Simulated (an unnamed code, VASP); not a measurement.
One calculation of Pd, two programs

```xyz
2
Lattice="0.0000 2.7082 2.7082 2.7082 0.0000 2.7082 2.7082 2.7082 0.0000" Properties=species:S:1:pos:R:3 pbc="T T T"
Pd    0.6771    0.6771    0.6771
Pd    4.7394    4.7394    4.7394
```

Alike in both runs: task relaxation of cell and atoms; functional RPBE; k mesh 10 × 10 × 10; occupations fermi-dirac, width 0.05 eV; collinear spin.

```csv
,VASP,unnamed code
version,VASP 6.6.1,unnamed code
potentials or method,"VASP PAW PBE potentials, release 64 (Pd), cutoff 600 eV","plane waves (420 eV) with PAW, scalar-relativistic"
valence electrons in the cell,20,36
```

```tsv
	VASP	unnamed code	unnamed code less VASP
net moment per atom (μB)	0.00	0.45	+0.451
size of the moment on the site where the two differ most (μB)	0.00	0.45	+0.446
relaxed volume (Å³/atom)	25.51	25.62	+0.103
relaxed cell length with the largest relative difference (Å)	4.163	4.169	+0.0056
```

The net moments are unlike, so the other rows may belong to different states. VASP's potentials were made for PBE, not for RPBE. Site moments also hang on the region over which each program counts them. VASP's potentials hold 20 valence electrons a cell and the unnamed code's 36, so a difference there can come from the potentials and not from the codes. The unnamed code's warnings: seeded moment not kept.

Noted on VASP's run: the volume moved by over 15 %.

Run times:

- unnamed code: 34 s of wall time on 2 threads of an Intel Xeon Platinum 8488C (Sapphire Rapids).

Each time is that of a single run on a shared host, so it is rough. The unnamed code's time covers its whole relaxation, of 9 steps. The unnamed code was a development build.
